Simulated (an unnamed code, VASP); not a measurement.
Two plane-wave programs on PtSe2

```
Pt Se
1.0
     3.77684    0.00000    0.00000
    -1.88842    3.20671    0.00000
     0.00000    0.00000   30.06206
Pt Se
1 2
Direct
  0.00000 0.00000 0.29938
  0.33531 0.67063 0.34259
  0.66469 0.32937 0.25617
```

Change from the starting cell: uniaxial_x strain +2.0%.

Alike in both runs: task single point; functional PBE; k mesh 12 × 12 × 1; occupations fermi-dirac, width 0.02 eV; no spin polarisation.

|  | VASP | unnamed code |
| --- | --- | --- |
| version | VASP 6.6.1 | unnamed code |
| potentials or method | VASP PAW PBE potentials, release 64 (Pt, Se) | plane waves, PAW |
| plane-wave cutoff (eV) | 520 | 420 |
| valence electrons in the cell | 22 | 50 |

```csv
,VASP,unnamed code,unnamed code less VASP
gap on the k mesh at the Fermi level (eV),1.34,1.35,+0.011
rms of the force components (eV/Å),0.075,0.075,+0.0007
```

Atom by atom the forces differ by 0.001 eV/Å (rms over components). VASP's potentials hold 22 valence electrons a cell and the unnamed code's 50, so a difference there can come from the potentials and not from the codes.

Spin-orbit coupling is off throughout.

Time and hardware:

- unnamed code: 11 s of wall time on 2 threads of an AMD EPYC 7R13 (Zen 3), started by `dft run input.yaml --threads 2 --pin off --max-ram 20275MiB --backend cpu --events-out ev --progress --plain --runs-dir out`.

Each time is that of a single run on a host shared with other jobs, which can slow it. A time includes anything else that the run computed. The unnamed code was a development build.
